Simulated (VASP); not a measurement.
Crystal: V.

```
V
1.0
    -1.49887    1.49887    1.49887
     1.49887   -1.49887    1.49887
     1.49887    1.49887   -1.49887
V
1
Direct
  0.00000 0.00000 0.00000
```

Base run:

* Program: VASP 6.6.1
* Functional: r2SCAN
* Potentials or basis: VASP PAW PBE potentials, release 64 (V_sv)
* Cutoff: 520 eV
* k mesh: 16 × 16 × 16
* Occupations: fermi-dirac, width 0.05 eV
* Spin: collinear spin, ferromagnetic start
* Starting moments: [1.5] μB

Its results: pressure -1.9 GPa; net moment 0.00 μB per cell.

Q: After a change of settings the same cell gave: pressure -12.7 GPa; net moment 0.00 μB per cell. Which change was it?
A. functional from r2SCAN to PBE; further incar settings from ALGO = Normal; EDIFF = 1e-08; NBANDS = 16 to ALGO = Normal; EDIFF = 1e-07; NBANDS = 16
B. functional from r2SCAN to PBE; further incar settings from ALGO = Normal; EDIFF = 1e-08; NBANDS = 16 to ALGO = Normal; EDIFF = 1e-06; NBANDS = 16
C. functional from r2SCAN to PBEsol
D. functional from r2SCAN to LDA; potentials or basis from VASP PAW PBE potentials, release 64 (V_sv) to VASP PAW LDA potentials, release 64 (V_sv)

A: D.

Caveats: the moments typed at the start vanished in this run; the PAW data sets were made with another functional, which shifts forces and pressure a little (at least some runs); the cell stands under tension (at least some runs).

Run times: 5 timed runs behind this needed 88 s to 8.7 min of wall time each (median 1.8 min), on one MPI rank of Intel Xeon 8259CL. Launch command: `mpirun -np 1 vasp_std > vasp.out`. The hosts were shared with other jobs.
